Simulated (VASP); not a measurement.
A run of VASP 6.6.1 is set up as follows.

Contents of POSCAR:

```
NbTe
1.0
    3.4257000000      0.0000000000      0.0000000000
    0.0000000000      3.4257000000      0.0000000000
    0.0000000000      0.0000000000      3.4257000000
Nb Te
1 1
Direct
    0.5000000000      0.5000000000      0.5000000000
    0.0000000000      0.0000000000      0.0000000000
```

INCAR.step1

```
SYSTEM = NbTe
  PREC = Accurate
  ENCUT = 400
  EDIFF = 1E-5
  ISMEAR = -1
  SIGMA = 0.05
  LREAL = .False.
  LASPH = .True.
  NELM = 120
  ALGO = Normal
  ISIF = 2
  LWAVE = .True.
  GGA = PE
  NBANDS = 16
  GGA_COMPAT = .False.
```

File INCAR.step2:

```
SYSTEM = NbTe
  PREC = Accurate
  ENCUT = 400
  EDIFF = 1E-6
  ISMEAR = -1
  SIGMA = 0.05
  LREAL = .False.
  LASPH = .True.
  NELM = 120
  ALGO = Normal
  ISIF = 2
  LWAVE = .False.
  LCHARG = .True.
  GGA = PS
  LHFCALC = .True.
  AEXX = 0.25
  PRECFOCK = Normal
  LELF = .True.
  LVHAR = .True.
  ISTART = 1
  NBANDS = 16
  GGA_COMPAT = .False.
```

Contents of KPOINTS:

```
regular mesh
0
Gamma
  4 4 4
  0 0 0
```

Potentials or basis: VASP PAW PBE potentials, release 64 (Nb_sv, Te).

The run is started by

```console
$ cat potpaw_PBE.64/Nb_sv/POTCAR potpaw_PBE.64/Te/POTCAR > POTCAR
$ cp INCAR.step1 INCAR
$ mpirun -np 1 vasp_std > vasp.out
$ cp INCAR.step2 INCAR
$ mpirun -np 1 vasp_std > vasp.out
```

Q: Predict the pressure.

A: -8.1 GPa.

Q: What does it give for the band gap on the k mesh?

A: Zero (an odd number of electrons rules out a gap without spin polarisation).

Caveat: the k points lie up to 0.46 Å⁻¹ apart, too coarse for converged energies and pressures of a metal; the PAW data sets were made with another functional, which shifts forces and pressure a little; spin-orbit coupling is left out, which moves the levels of the heavy elements; an odd number of electrons without spin polarisation forces a metal; a magnetic or distorted state may lie lower.

The VASP run behind this (2 atoms in its input) took 5.2 min (wall time) on one MPI rank of Intel Xeon (Emerald Rapids). The host was shared with other jobs, which can slow a run.
